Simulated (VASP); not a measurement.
# As (R-3m) in VASP: a series of runs, part 2 of 2

VASP 6.6.1. The steps go on from the part before.

### Step 3. Single point, r2SCAN

Input file POSCAR:

```
As
1.0
    1.7945024343      1.0360564635      5.0701718799
   -1.7945024343      1.0360564635      5.0701718799
    0.0000000000     -2.0721129270      5.0701718799
As
2
Direct
    0.7884621921      0.7884621921      0.7884621921
    0.2115378079      0.2115378079      0.2115378079
```

Input file INCAR.step1:

```
ALGO = Normal
EDIFF = 1E-4
ENCUT = 520
GGA = PE
ISMEAR = -1
LASPH = True
LCHARG = False
LREAL = False
LWAVE = True
NBANDS = 12
NELM = 80
PREC = Accurate
SIGMA = 0.05
```

Input file INCAR.step2:

```
ALGO = Normal
EDIFF = 1E-6
ENCUT = 520
ISIF = 2
ISMEAR = -1
ISTART = 1
LASPH = True
LCHARG = False
LMIXTAU = True
LREAL = False
LWAVE = False
METAGGA = R2SCAN
NBANDS = 12
NELM = 80
PREC = Accurate
SIGMA = 0.05
```

Input file KPOINTS:

```
k-points
0
Gamma
  11 11 11
```

Potentials or basis: VASP PAW PBE potentials, release 64 (As).

Launch:

```bash
cat potpaw_PBE.64/As/POTCAR > POTCAR
cp INCAR.step1 INCAR
mpirun -np 1 vasp_std > vasp.out
cp INCAR.step2 INCAR
mpirun -np 1 vasp_std > vasp.out
```

OUTCAR:

```text
EDIFF = 1E-6
   ENCUT = 520
   ISIF = 2
   ISMEAR = -1
   ISTART = 1
   LASPH = True
   LREAL = False
   METAGGA = R2SCAN
   NELM = 80
   PREC = Accurate

 ion  position               nearest neighbor table
   1  0.788  0.788  0.788-   2 2.48   2 2.48   2 2.48
   2  0.212  0.212  0.212-   1 2.48   1 2.48   1 2.48

  LATTYP: Found a trigonal (rhomboedric) cell.
 ALAT       =     5.4772524932
 COS(alpha) =     0.7853195110

  Lattice vectors:

 A1 = (   1.7945024343,   1.0360564635,   5.0701718799)
 A2 = (  -1.7945024343,   1.0360564635,   5.0701718799)
 A3 = (   0.0000000000,  -2.0721129270,   5.0701718799)

Analysis of symmetry for initial positions (statically):
=====================================================================
 Subroutine PRICEL returns:
 Original cell was already a primitive cell.

 Routine SETGRP: Setting up the symmetry group for a
 trigonal (rhombohedral) supercell.

 Subroutine GETGRP returns: Found 12 space group operations
 (whereof 12 operations were pure point group operations)
 out of a pool of 12 trial point group operations.

The static configuration has the point symmetry D_3d.

Analysis of symmetry for dynamics (positions and initial velocities):
=====================================================================
 Subroutine PRICEL returns:
 Original cell was already a primitive cell.

 Routine SETGRP: Setting up the symmetry group for a
 trigonal (rhombohedral) supercell.

 Subroutine GETGRP returns: Found 12 space group operations
 (whereof 12 operations were pure point group operations)
 out of a pool of 12 trial point group operations.

The dynamic configuration has the point symmetry D_3d.

 Subroutine INISYM returns: Found 12 space group operations
 (whereof 12 operations are pure point group operations),
 and found     1 'primitive' translations

----------------------------------------------------------------------------------------

                                     Primitive cell

  volume of cell :      56.5590

  direct lattice vectors                    reciprocal lattice vectors
     1.794502434  1.036056464  5.070171880     0.278628767  0.160866393  0.065743991
    -1.794502434  1.036056464  5.070171880    -0.278628767  0.160866393  0.065743991
     0.000000000 -2.072112927  5.070171880     0.000000000 -0.321732787  0.065743991

  length of vectors
     5.477252493  5.477252493  5.477252493     0.328381270  0.328381270  0.328381270

  position of ions in fractional coordinates (direct lattice)
     0.788462192  0.788462192  0.788462192
     0.211537808  0.211537808  0.211537808

  ion indices of the primitive-cell ions
   primitive index   ion index
                 1           1
                 2           2

----------------------------------------------------------------------------------------

 KPOINTS: k-points

Automatic generation of k-mesh.
 Grid dimensions read from file:
 generate k-points for:   11   11   11

 Generating k-lattice:

[... 22 lines left out ...]
  0.363636  0.000000 -0.000000      6.000000
  0.454545  0.000000 -0.000000      6.000000
[... 16 lines left out ...]
 -0.272727  0.181818  0.000000     12.000000
 -0.181818  0.181818  0.000000      6.000000
 [... further k-points ...]
   k-points           NKPTS =    146   k-points in BZ     NKDIM =    146   number of bands    NBANDS=     12
   number of dos      NEDOS =    301   number of ions     NIONS =      2
   total plane-waves  NPLWV =  74088
   dimension x,y,z NGX =    42 NGY =   42 NGZ =   42
   dimension x,y,z NGXF=    84 NGYF=   84 NGZF=   84
   ions per type =               2
   NGX,Y,Z   is equivalent  to a cutoff of  12.75, 12.75, 12.75 a.u.
   NGXF,Y,Z  is equivalent  to a cutoff of  25.50, 25.50, 25.50 a.u.
 SYSTEM =  unknown system
   PREC   = accura    normal or accurate (medium, high low for compatibility)
   ISTART =      1    job   : 0-new  1-cont  2-samecut
   ICHARG =      0    charge: 1-file 2-atom 10-const
   ISPIN  =      1    spin polarized calculation?
   LNONCOLLINEAR =      F non collinear calculations
   LSORBIT =      F    spin-orbit coupling
   LASPH  =      T    aspherical Exc in radial PAW
   ENCUT  =  520.0 eV  38.22 Ry    6.18 a.u.  10.18 10.18 10.18*2*pi/ulx,y,z
   NELM   =     80;   NELMIN=  2; NELMDL=  0     # of ELM steps
   EDIFF  = 0.1E-05   stopping-criterion for ELM
   LREAL  =      F    real-space projection
   EDIFFG = 0.1E-04   stopping-criterion for IOM
   NSW    =      0    number of steps for IOM
   IBRION =     -1    ionic relax: 0-MD 1-quasi-New 2-CG
   NFREE  =      0    steps in history (QN), initial steepest desc. (CG)
   ISIF   =      2    stress and relaxation
   ISYM   =      2    0-nonsym 1-usesym 2-fastsym
   POTIM  = 0.5000    time-step for ionic-motion
   TEBEG  =    0.0;   TEEND  =   0.0 temperature during run
   PSTRESS=    0.0 pullay stress
   NELECT =      10.0000    total number of electrons
   NUPDOWN=      -1.0000    fix difference up-down
   EMIN   =  10.00;   EMAX   =-10.00  energy-range for DOS
   EFERMI =   0.00;   METHOD = LEGACY
   ISMEAR =    -1;   SIGMA  =   0.05  broadening in eV -4-tet -1-fermi 0-gaus
   EFERMI_NEDOS =   21; number of points for ismear=-14 and -15
   IALGO  =     38    algorithm
   IMIX   =      4    mixing-type and parameters
     AMIX     =   0.40;   BMIX     =  1.00
     AMIX_MAG =   1.60;   BMIX_MAG =  1.00
  volume/ion in A,a.u.               =      28.28       190.84
  Fermi-wavevector in a.u.,A,eV,Ry     =   0.918842  1.736360 11.487009  0.844271
  Thomas-Fermi vector in A             =   2.043969
   LORBIT       =      0    0 simple, 1 ext, 2 COOP (PROOUT), +10 PAW based schemes
   METAGGA = R2SCAN    functional components
   LHFCALC =     F    Hartree Fock is set to
   AEXX    =    0.0000 exact exchange contribution
   IVDW    =     0    specifies the selected vdW correction
   LEPSILON=     F    determine dielectric tensor
   LRPA    =     F    only Hartree local field effects (RPA)
 non-spin polarized calculation
  energy-cutoff  :      520.00
  volume of cell :       56.56
 maximum number of plane-waves:      1551
 NGX is ok and might be reduce to    42

 number of electron      10.0000000 magnetization

 Free energy of the ion-electron system (eV)
  ---------------------------------------------------
  ext. energy  EPLUGINS =         0.00000000
  ---------------------------------------------------
  free energy    TOTEN  =       -29.41892555 eV

  energy without entropy =      -29.41890259  energy(sigma->0) =      -29.41891407

 E-fermi :   2.9416     XC(G=0):  -8.8382

 val. band max:        2.6435358887   @ k =  -0.4545   0.4545   0.4545
 cond. band min:       3.2421442215   @ k =   0.3636   0.0000  -0.0000
 fundamental gap:      0.5986083328
 Fermi energy:         2.9416299273

 k-point     1 :       0.0000    0.0000    0.0000
  band No.  band energies     occupation
      1     -12.4423      2.00000
      2      -5.1412      2.00000
      3       0.3395      2.00000
      4       1.6874      2.00000
      5       1.6874      2.00000
      6       4.5789      0.00000
      7       5.6197      0.00000
      8       5.6197      0.00000
      9      11.1996      0.00000
     10      12.2727      0.00000
     11      12.2727      0.00000
     12      12.7552      0.00000
[... 331 lines left out ...]
 k-point    24 :      -0.1818    0.1818    0.0000
  band No.  band energies     occupation
      1     -11.0813      2.00000
      2      -6.0033      2.00000
      3      -1.3417      2.00000
      4      -0.9043      2.00000
      5       0.8863      2.00000
      6       4.4780      0.00000
      7       5.4949      0.00000
      8       6.9009      0.00000
      9       9.0369      0.00000
     10      11.8890      0.00000
     11      13.0932      0.00000
     12      14.6926      0.00000

 [... further k-points ...]

------------------------ aborting loop because EDIFF is reached ----------------------------------------

  FORCE on cell =-STRESS in cart. coord.  units (eV):
  Direction    XX          YY          ZZ          XY          YZ          ZX
  --------------------------------------------------------------------------------------
  -------------------------------------------------------------------------------------
  Total        0.0274996      0.0274996      0.0881504      0.0000000     -0.0000000      0.0000000
  in kB        0.7789970      0.7789970      2.4970861      0.0000000     -0.0000000      0.0000000
  external PRESSURE =       1.3516933 kB  Pullay stress =       0.0000000 kB

 VOLUME and BASIS-vectors are now :
 -----------------------------------------------------------------------------
  energy-cutoff  :      520.00
  volume of cell :       56.56
      direct lattice vectors                 reciprocal lattice vectors
     1.794502434  1.036056464  5.070171880     0.278628767  0.160866393  0.065743991
    -1.794502434  1.036056464  5.070171880    -0.278628767  0.160866393  0.065743991
     0.000000000 -2.072112927  5.070171880     0.000000000 -0.321732787  0.065743991

 POSITION                                       TOTAL-FORCE (eV/Angst)
 -----------------------------------------------------------------------------------
      0.00000      0.00000     11.99292         0.000000      0.000000     -0.060642
      0.00000      0.00000      3.21760         0.000000     -0.000000      0.060642
 -----------------------------------------------------------------------------------
    total drift:                               -0.000000      0.000000      0.000000

  FREE ENERGIE OF THE ION-ELECTRON SYSTEM (eV)
  ---------------------------------------------------
  free  energy   TOTEN  =       -29.4189255488 eV

  energy  without entropy=      -29.4189025917  energy(sigma->0) =      -29.41891407
```

OSZICAR.step1:

```text
N       E                     dE             d eps       ncg     rms          rms(c)
DAV:   1     0.332039675427E+02    0.33204E+02   -0.40398E+03  3504   0.674E+02
DAV:   2    -0.725892409983E+01   -0.40463E+02   -0.38557E+02  4748   0.108E+02
DAV:   3    -0.935534173995E+01   -0.20964E+01   -0.20911E+01  4512   0.265E+01
DAV:   4    -0.937122875013E+01   -0.15887E-01   -0.15886E-01  3904   0.266E+00
DAV:   5    -0.937132038620E+01   -0.91636E-04   -0.91636E-04  4472   0.210E-01    0.341E+00
DAV:   6    -0.933482004114E+01    0.36500E-01   -0.15960E-02  3916   0.675E-01    0.204E+00
DAV:   7    -0.931743946870E+01    0.17381E-01   -0.33546E-02  4008   0.999E-01    0.113E-01
DAV:   8    -0.931799937876E+01   -0.55991E-03   -0.12857E-03  3868   0.189E-01    0.334E-02
DAV:   9    -0.931811239013E+01   -0.11301E-03   -0.10455E-04  4048   0.626E-02    0.201E-02
DAV:  10    -0.931812044548E+01   -0.80554E-05   -0.95294E-06  2288   0.182E-02
   1 F= -.93181204E+01 E0= -.93180317E+01  d E =-.177550E-03
```

It took 5.4 min on 1 thread of Intel Xeon 6975P-C (Granite Rapids), shared host; peak memory 0.32 GiB.

Results:

| Quantity | Value |
| --- | --- |
| Free energy | -29.4189 eV |
| Pressure | 0.1 GPa |
| Largest force | 0.061 eV/Å |

Forces on the atoms (eV/Å):
```
As   0.000  0.000 -0.061
As   0.000  0.000  0.061
```

Stress tensor (GPa, compression positive):
```
0.08 0.00 0.00
0.00 0.08 0.00
0.00 0.00 0.25
```

Caveat: the PAW data sets were made with another functional, which shifts forces and pressure a little.
